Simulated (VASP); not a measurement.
Wanted: the native input for a VASP 6.6.1 run.

```yaml
Task: single point
Functional: PBE
Potentials_or_basis: VASP PAW PBE potentials, release 64 (V_sv)
Cutoff: 500 eV
k_mesh: 12 × 12 × 12
Occupations: fermi-dirac, width 0.1 eV
Spin: collinear spin, ferromagnetic start
Starting_moments: "[0.6] μB"
Fixed_moment: 0.6 μB
Dipole_correction: no
Further_INCAR_settings: ALGO = Normal; EDIFF = 1e-06; NBANDS = 16
```

The structure of V lies in POSCAR:

```
V
1.0
   -1.5132900000      1.5132900000      1.5132900000
    1.5132900000     -1.5132900000      1.5132900000
    1.5132900000      1.5132900000     -1.5132900000
V
1
Direct
    0.0000000000      0.0000000000      0.0000000000
```

These files were run (other wordings do the same):

INCAR

```
SYSTEM = V
PREC = Accurate ; ENCUT = 500
EDIFF = 1E-6 ; ISMEAR = -1
SIGMA = 0.1 ; LREAL = .False.
LASPH = .True. ; NELM = 200
ALGO = Normal ; ISIF = 2
LWAVE = .False. ; LCHARG = .False.
ISPIN = 2 ; MAGMOM = 0.6
LORBIT = 11 ; NUPDOWN = 0.6
LMAXMIX = 4 ; GGA = PE
NBANDS = 16 ; GGA_COMPAT = .False.
```

KPOINTS

```
Automatic mesh
0
Gamma
  12 12 12
  0 0 0
```

Potentials or basis: VASP PAW PBE potentials, release 64 (V_sv).

Command:

```bash
$ cat potpaw_PBE.64/V_sv/POTCAR > POTCAR
$ mpirun -np 1 vasp_std > vasp.out
```

Results of the run:

```yaml
Pressure: -3.4 GPa
Net_moment: 0.60 μB per cell
Site_moments: V +0.49 μB
Valence_electrons_inside_the_program's_atomic_spheres: V 11.61
```

Caveat: the cell stands under tension; the total moment is fixed, so each spin has its own Fermi level and the state may be an excited one.

Wall time 25 s on 1 thread of AMD EPYC (Zen 3), with other jobs on the host, peak memory 0.11 GiB.
